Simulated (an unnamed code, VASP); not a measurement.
## Ca in VASP and in the unnamed code

```xyz
2
Lattice="0.0000 3.4130 3.4130 3.4130 0.0000 3.4130 3.4130 3.4130 0.0000" Properties=species:S:1:pos:R:3 pbc="T T T"
Ca   -0.8533   -0.8533   -0.8533
Ca    0.8533    0.8533    0.8533
```

Change from the starting cell: volume scaled by 0.5, LAPW.

Alike in both runs: task single point; functional PBE; k mesh 10 × 10 × 10; occupations fermi-dirac, width 0.08 eV; no spin polarisation.

|  | VASP | unnamed code |
| --- | --- | --- |
| version | VASP 6.6.1 | unnamed code |
| potentials or method | VASP PAW PBE potentials, release 64 (Ca_sv), cutoff 520 eV | all-electron LAPW, scalar-relativistic |

|  | VASP | unnamed code | unnamed code less VASP |
| --- | --- | --- | --- |
| pressure (GPa) | 4.6 | 4.6 | -0.02 |

The unnamed code ran all-electron here, and VASP with PAW potentials.

Cost of the runs:

- unnamed code: 12 s of wall time on 1 thread of an Arm Neoverse V1, started by `dft run input.yaml --threads 1 --pin off --max-ram 2048MiB --backend cpu --events-out ev --progress --plain --runs-dir out`.

Each time is that of a single run on a host shared with other jobs, which can slow it. A time includes anything else that the run computed. The unnamed code was a development build.
